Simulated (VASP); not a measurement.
A run of VASP 6.6.1 is set up as follows.

The input INCAR:

```
SYSTEM = P
  PREC = Accurate
  ENCUT = 520
  EDIFF = 1E-7
  ISMEAR = 0
  SIGMA = 0.1
  LREAL = .False.
  LASPH = .True.
  NELM = 80
  ALGO = Normal
  ISIF = 2
  LWAVE = .False.
  LCHARG = .True.
  GGA = PE
  IVDW = 12
  LELF = .True.
  LVHAR = .True.
  NBANDS = 18
```

KPOINTS

```
Automatic mesh
0
Gamma
  14 14 10
  0 0 0
```

POSCAR

```
P
1.0
    1.6614147038     -5.0972767925      0.0000000000
    1.6614147038      5.0972767925      0.0000000000
    0.0000000000      0.0000000000      4.1648374809
P
4
Direct
    0.8936276161      0.1063723839      0.0718894431
    0.6063723839      0.3936276161      0.5718894431
    0.1063723839      0.8936276161      0.9281105569
    0.3936276161      0.6063723839      0.4281105569
```

Potentials or basis: VASP PAW PBE potentials, release 64 (P).

The run is started by

```sh
$ cat potpaw_PBE.64/P/POTCAR > POTCAR
$ mpirun -np 1 vasp_std > vasp.out
```

(1) Predict the dispersion energy per atom.

(2) What does it give for the pressure?

## Answers

(1) -0.398 eV.

(2) -0.4 GPa.

The PBE+D3(BJ) single point behind this (4 atoms in its input) needed 6.9 min on one MPI rank of Intel Xeon Platinum 8488C (Sapphire Rapids). The host was shared, so the time is rough.
